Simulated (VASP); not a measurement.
BeTe, 16 atoms in the cell. The typed cell holds 16 atoms: a = 6.730 Å, b = 6.730 Å, c = 6.730 Å, α = 90.00°, β = 90.00°, γ = 90.00°. 

- Program: VASP 6.6.1
- Task: single point
- Functional: r2SCAN
- Potentials or basis: VASP PAW PBE potentials, release 64 (Be, Te)
- Cutoff: 520 eV
- k mesh: 2 × 2 × 2
- Occupations: fermi-dirac, width 0.086 eV
- Spin: no spin polarisation
- Dipole correction: no
- Further INCAR settings: LREAL = Auto; ALGO = Normal; EDIFF = 1e-06; NBANDS = 46

Potentials or basis: VASP PAW PBE potentials, release 64 (Be, Te).

Command:

```bash
$ cat potpaw_PBE.64/Be/POTCAR potpaw_PBE.64/Te/POTCAR > POTCAR
$ cp INCAR.step1 INCAR
$ mpirun -np 1 vasp_std > vasp.out
$ cp INCAR.step2 INCAR
$ mpirun -np 1 vasp_std > vasp.out
```

Hardware: 1 thread of Intel(R) Xeon(R) Platinum 8259CL CPU @ 2.50GHz (Skylake/Cascade Lake), with other jobs on the host.

Task: Estimate the wall time of this run.

Result: Wall time 9.4 min on 1 thread of Intel(R) Xeon(R) Platinum 8259CL CPU @ 2.50GHz (Skylake/Cascade Lake), on a shared host, peak memory 0.38 GiB. Counts: k points 8.
